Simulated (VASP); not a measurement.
# Al2O3 (Al2O3 (R-3c)) (R-3c) in VASP: notebook, part 2 of 2

VASP 6.6.1. Earlier steps stand in the parts before.

## 3. Single point, PBE

Contents of INCAR:

```
  ALGO = Normal
  EDIFF = 1E-6
  ENCUT = 520
  GGA = PE
  ISIF = 2
  ISMEAR = -1
  LASPH = True
  LCHARG = False
  LREAL = False
  LWAVE = False
  NBANDS = 35
  NELM = 60
  PREC = Accurate
  SIGMA = 0.01
```

Contents of KPOINTS:

```
k-points
0
Gamma
  7 7 7
```

Contents of POSCAR:

```
Al2O3
1.0
    2.4039417622      1.3879164235      4.3742070937
   -2.4039417622      1.3879164235      4.3742070937
    0.0000000000     -2.7758328471      4.3742070937
Al O
4 6
Direct
    0.6478877067      0.6478877067      0.6478877067
    0.8521122933      0.8521122933      0.8521122933
    0.1478877067      0.1478877067      0.1478877067
    0.3521122933      0.3521122933      0.3521122933
    0.4438508614      0.0561491386      0.7500000000
    0.9438508614      0.2500000000      0.5561491386
    0.0561491386      0.7500000000      0.4438508614
    0.7500000000      0.4438508614      0.0561491386
    0.2500000000      0.5561491386      0.9438508614
    0.5561491386      0.9438508614      0.2500000000
```

Potentials or basis: VASP PAW PBE potentials, release 64 (Al, O).

On the command line:

```sh
$ cat potpaw_PBE.64/Al/POTCAR potpaw_PBE.64/O/POTCAR > POTCAR
$ mpirun -np 1 vasp_std > vasp.out
```

OUTCAR:

```text
EDIFF = 1E-6
   ENCUT = 520
   GGA = PE
   ISIF = 2
   ISMEAR = -1
   LASPH = True
   LREAL = False
   NELM = 60
   PREC = Accurate

 ion  position               nearest neighbor table
   1  0.648  0.648  0.648-   6 1.87   9 1.87  10 1.87   7 1.99   5 1.99   8 1.99   2 2.68   4 2.82
                             4 2.82   4 2.82   2 3.25   2 3.25   2 3.25
   2  0.852  0.852  0.852-   9 1.87   6 1.87  10 1.87   8 1.99   5 1.99   7 1.99   1 2.68   3 2.82
                             3 2.82   3 2.82   1 3.25   1 3.25   1 3.25
   3  0.148  0.148  0.148-   8 1.87   7 1.87   5 1.87   9 1.99  10 1.99   6 1.99   4 2.68   2 2.82
                             2 2.82   2 2.82   4 3.25   4 3.25   4 3.25
   4  0.352  0.352  0.352-   7 1.87   8 1.87   5 1.87   6 1.99  10 1.99   9 1.99   3 2.68   1 2.82
                             1 2.82   1 2.82   3 3.25   3 3.25   3 3.25
   5  0.444  0.056  0.750-   3 1.87   4 1.87   1 1.99   2 1.99
   6  0.944  0.250  0.556-   1 1.87   2 1.87   4 1.99   3 1.99
   7  0.056  0.750  0.444-   4 1.87   3 1.87   1 1.99   2 1.99
   8  0.750  0.444  0.056-   3 1.87   4 1.87   2 1.99   1 1.99
   9  0.250  0.556  0.944-   2 1.87   1 1.87   3 1.99   4 1.99
  10  0.556  0.944  0.250-   1 1.87   2 1.87   3 1.99   4 1.99

  LATTYP: Found a trigonal (rhomboedric) cell.
 ALAT       =     5.1806308200
 COS(alpha) =     0.5693617614

  Lattice vectors:

 A1 = (   2.4039417622,   1.3879164235,   4.3742070937)
 A2 = (  -2.4039417622,   1.3879164235,   4.3742070937)
 A3 = (   0.0000000000,  -2.7758328471,   4.3742070937)

Analysis of symmetry for initial positions (statically):
=====================================================================
 Subroutine PRICEL returns:
 Original cell was already a primitive cell.

 Routine SETGRP: Setting up the symmetry group for a
 trigonal (rhombohedral) supercell.

 Subroutine GETGRP returns: Found 12 space group operations
 (whereof  6 operations were pure point group operations)
 out of a pool of 12 trial point group operations.

The static configuration has the point symmetry S_6 .
 The point group associated with its full space group is D_3d.

Analysis of symmetry for dynamics (positions and initial velocities):
=====================================================================
 Subroutine PRICEL returns:
 Original cell was already a primitive cell.

 Routine SETGRP: Setting up the symmetry group for a
 trigonal (rhombohedral) supercell.

 Subroutine GETGRP returns: Found 12 space group operations
 (whereof  6 operations were pure point group operations)
 out of a pool of 12 trial point group operations.

The dynamic configuration has the point symmetry S_6 .
 The point group associated with its full space group is D_3d.

 Subroutine INISYM returns: Found 12 space group operations
 (whereof  6 operations are pure point group operations),
 and found     1 'primitive' translations

----------------------------------------------------------------------------------------

                                     Primitive cell

  volume of cell :      87.5665

  direct lattice vectors                    reciprocal lattice vectors
     2.403941762  1.387916424  4.374207094     0.207991728  0.120084080  0.076204287
    -2.403941762  1.387916424  4.374207094    -0.207991728  0.120084080  0.076204287
     0.000000000 -2.775832847  4.374207094     0.000000000 -0.240168160  0.076204287
[... 60 lines left out ...]
  0.428571 -0.000000 -0.000000      6.000000
  0.142857  0.142857  0.000000      6.000000
  0.285714  0.142857  0.000000     12.000000
[... 16 lines left out ...]
  0.285714  0.285714  0.142857      6.000000
  0.428571  0.285714  0.142857     12.000000
 [... further k-points ...]
   k-points           NKPTS =     44   k-points in BZ     NKDIM =     44   number of bands    NBANDS=     35
   number of dos      NEDOS =    301   number of ions     NIONS =     10
   total plane-waves  NPLWV =  64000
   dimension x,y,z NGX =    40 NGY =   40 NGZ =   40
   dimension x,y,z NGXF=    80 NGYF=   80 NGZF=   80
   ions per type =               4   6
   NGX,Y,Z   is equivalent  to a cutoff of  12.84, 12.84, 12.84 a.u.
   NGXF,Y,Z  is equivalent  to a cutoff of  25.67, 25.67, 25.67 a.u.
 SYSTEM =  unknown system
   PREC   = accura    normal or accurate (medium, high low for compatibility)
   ISTART =      0    job   : 0-new  1-cont  2-samecut
   ICHARG =      2    charge: 1-file 2-atom 10-const
   ISPIN  =      1    spin polarized calculation?
   LNONCOLLINEAR =      F non collinear calculations
   LSORBIT =      F    spin-orbit coupling
   LASPH  =      T    aspherical Exc in radial PAW
   ENCUT  =  520.0 eV  38.22 Ry    6.18 a.u.   9.63  9.63  9.63*2*pi/ulx,y,z
   NELM   =     60;   NELMIN=  2; NELMDL= -5     # of ELM steps
   EDIFF  = 0.1E-05   stopping-criterion for ELM
   LREAL  =      F    real-space projection
   EDIFFG = 0.1E-04   stopping-criterion for IOM
   NSW    =      0    number of steps for IOM
   IBRION =     -1    ionic relax: 0-MD 1-quasi-New 2-CG
   NFREE  =      0    steps in history (QN), initial steepest desc. (CG)
   ISIF   =      2    stress and relaxation
   ISYM   =      2    0-nonsym 1-usesym 2-fastsym
   POTIM  = 0.5000    time-step for ionic-motion
   TEBEG  =    0.0;   TEEND  =   0.0 temperature during run
   PSTRESS=    0.0 pullay stress
   NELECT =      48.0000    total number of electrons
   NUPDOWN=      -1.0000    fix difference up-down
   EMIN   =  10.00;   EMAX   =-10.00  energy-range for DOS
   EFERMI =   0.00;   METHOD = LEGACY
   ISMEAR =    -1;   SIGMA  =   0.01  broadening in eV -4-tet -1-fermi 0-gaus
   EFERMI_NEDOS =   21; number of points for ismear=-14 and -15
   IALGO  =     38    algorithm
   IMIX   =      4    mixing-type and parameters
     AMIX     =   0.40;   BMIX     =  1.00
     AMIX_MAG =   1.60;   BMIX_MAG =  1.00
  volume/ion in A,a.u.               =       8.76        59.09
  Fermi-wavevector in a.u.,A,eV,Ry     =   1.339808  2.531870 24.423627  1.795086
  Thomas-Fermi vector in A             =   2.468171
   LORBIT       =      0    0 simple, 1 ext, 2 COOP (PROOUT), +10 PAW based schemes
   GGA     = PE    functional components
   LHFCALC =     F    Hartree Fock is set to
   AEXX    =    0.0000 exact exchange contribution
   IVDW    =     0    specifies the selected vdW correction
   LEPSILON=     F    determine dielectric tensor
   LRPA    =     F    only Hartree local field effects (RPA)
 non-spin polarized calculation
  energy-cutoff  :      520.00
  volume of cell :       87.57
 maximum number of plane-waves:      2379
   NGX = 19   NGY = 19   NGZ = 19

 number of electron      48.0000008 magnetization

 Free energy of the ion-electron system (eV)
  ---------------------------------------------------
  ext. energy  EPLUGINS =         0.00000000
  ---------------------------------------------------
  free energy    TOTEN  =       -74.81216313 eV

  energy without entropy =      -74.81216313  energy(sigma->0) =      -74.81216313

 E-fermi :   6.0529     XC(G=0): -11.5400

 val. band max:        5.8028463584   @ k =   0.0000   0.0000   0.0000
 cond. band min:      11.6569700576   @ k =   0.0000   0.0000   0.0000
 fundamental gap:      5.8541236992
 Fermi energy:         6.0528631696

 k-point     1 :       0.0000    0.0000    0.0000
  band No.  band energies     occupation
      1     -13.2127      2.00000
      2     -10.9910      2.00000
      3     -10.7271      2.00000
      4     -10.7271      2.00000
      5     -10.4201      2.00000
      6     -10.4201      2.00000
[... 901 lines left out ...]
     34      19.1287      0.00000
     35      19.4211      0.00000

 [... further k-points ...]
[... 5 lines left out ...]
  --------------------------------------------------------------------------------------
  -------------------------------------------------------------------------------------
  Total       -0.0134309     -0.0134309     -0.0431547      0.0000000      0.0000000      0.0000000
  in kB       -0.2457407     -0.2457407     -0.7895878      0.0000000      0.0000000      0.0000000
  external PRESSURE =      -0.4270231 kB  Pullay stress =       0.0000000 kB

 VOLUME and BASIS-vectors are now :
 -----------------------------------------------------------------------------
  energy-cutoff  :      520.00
  volume of cell :       87.57
      direct lattice vectors                 reciprocal lattice vectors
     2.403941762  1.387916424  4.374207094     0.207991728  0.120084080  0.076204287
    -2.403941762  1.387916424  4.374207094    -0.207991728  0.120084080  0.076204287
     0.000000000 -2.775832847  4.374207094     0.000000000 -0.240168160  0.076204287

 POSITION                                       TOTAL-FORCE (eV/Angst)
 -----------------------------------------------------------------------------------
      0.00000     -0.00000      8.50199         0.000000      0.000000     -0.010666
      0.00000     -0.00000     11.18195         0.000000     -0.000000      0.010666
      0.00000     -0.00000      1.94067         0.000000      0.000000     -0.010666
      0.00000     -0.00000      4.62064         0.000000     -0.000000      0.010666
      0.93201     -1.38792      5.46776        -0.003699      0.000000      0.000000
      1.66798      0.11319      7.65486        -0.001849     -0.003203     -0.000000
     -1.66798     -0.11319      5.46776         0.001849      0.003203     -0.000000
      0.73596      1.50110      5.46776         0.001849     -0.003203     -0.000000
     -0.73596     -1.50110      7.65486        -0.001849      0.003203     -0.000000
     -0.93201      1.38792      7.65486         0.003699      0.000000      0.000000
 -----------------------------------------------------------------------------------
    total drift:                                0.000000     -0.000000     -0.000000

  FREE ENERGIE OF THE ION-ELECTRON SYSTEM (eV)
  ---------------------------------------------------
  free  energy   TOTEN  =       -74.8121631265 eV

  energy  without entropy=      -74.8121631265  energy(sigma->0) =      -74.81216313
```

Run time: 1.8 min. Hardware: 1 thread of Intel Xeon Platinum 8375C at 2.90GHz (Ice Lake), shared host; peak memory 0.28 GiB.

Results:

* Free energy: -74.8122 eV
* Pressure: 0.0 GPa
* Largest force: 0.011 eV/Å
* Band gap on the k mesh: 5.85 eV, direct

Forces on the atoms (eV/Å):
```
Al   0.000  0.000 -0.011
Al   0.000  0.000  0.011
Al   0.000  0.000 -0.011
Al   0.000  0.000  0.011
O   -0.004  0.000  0.000
O   -0.002 -0.003  0.000
O    0.002  0.003  0.000
O    0.002 -0.003  0.000
O   -0.002  0.003  0.000
O    0.004  0.000  0.000
```
